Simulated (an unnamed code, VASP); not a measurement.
## Si4Ge2Ir: VASP beside the unnamed code

```
Si Ge Ir
1.0
     3.99929   -0.00004   -0.00016
    -1.99968    3.46362    0.00018
    -0.00001   -0.00045   10.26434
Si Ge Ir
4 2 1
Direct
  0.33346 0.66681 0.06953
  0.33315 0.66652 0.30188
  0.66678 0.33347 0.93046
  0.66668 0.33328 0.69811
  0.99983 0.99985 0.37817
  0.00000 0.99994 0.62182
  0.00011 0.00013 0.00002
```

Change from the starting cell: cell x1, atoms moved at random (sigma 0.15 Å) and cell strained at random (1.5 %), then relaxed without symmetry.

Alike in both runs: functional PBE; k mesh 6 × 6 × 2; occupations gaussian, width 0.2 eV; no spin polarisation.

The unnamed code relaxed the structure, and its values are those at the end. VASP's run is a single point on that final structure, the one shown.

```csv
,VASP,unnamed code
version,VASP 6.6.1,unnamed code
potentials or method,"VASP PAW PBE potentials, release 64 (Si, Ge_d, Ir)","scalar-relativistic, plane waves, PAW"
plane-wave cutoff (eV),520,420
valence electrons in the cell,53,61
```

The unnamed code gave:

| Item | Value |
| --- | --- |
| gap on the k mesh at the Fermi level (eV) | none |
| pressure (GPa) | 0.0 |
| rms of the force components (eV/Å) | 0.001 |

Task: What did VASP give for the same quantities?

Result: gap on the k mesh at the Fermi level (eV): none; pressure (GPa): 0.0; rms of the force components (eV/Å): 0.011.

A gap of «none» marks a metal or a gap that the smearing closes. The functional is the same, so the differences come from potentials, cutoffs and numerics. VASP's potentials hold 53 valence electrons a cell and the unnamed code's 61, so a difference there can come from the potentials and not from the codes.

Neither program's run includes spin-orbit coupling.

How long it took:

|  | VASP | unnamed code |
| --- | --- | --- |
| wall time | not given | 196 s |
| run on | 1 core | 1 thread |
| processor | AMD EPYC 9R45 (Zen 5) | Intel Xeon Platinum 8259CL (Skylake/Cascade Lake) |
| launch command | `mpirun -np 1 vasp_std > vasp.out` | `dft run input.yaml --threads 1 --pin off --max-ram 2560MiB --backend cpu --events-out ev --progress --plain --runs-dir out` |

Each time is that of a single run on a host shared with other jobs, which can slow it. The unnamed code's time covers its whole relaxation, of 7 steps. The unnamed code was a development build.
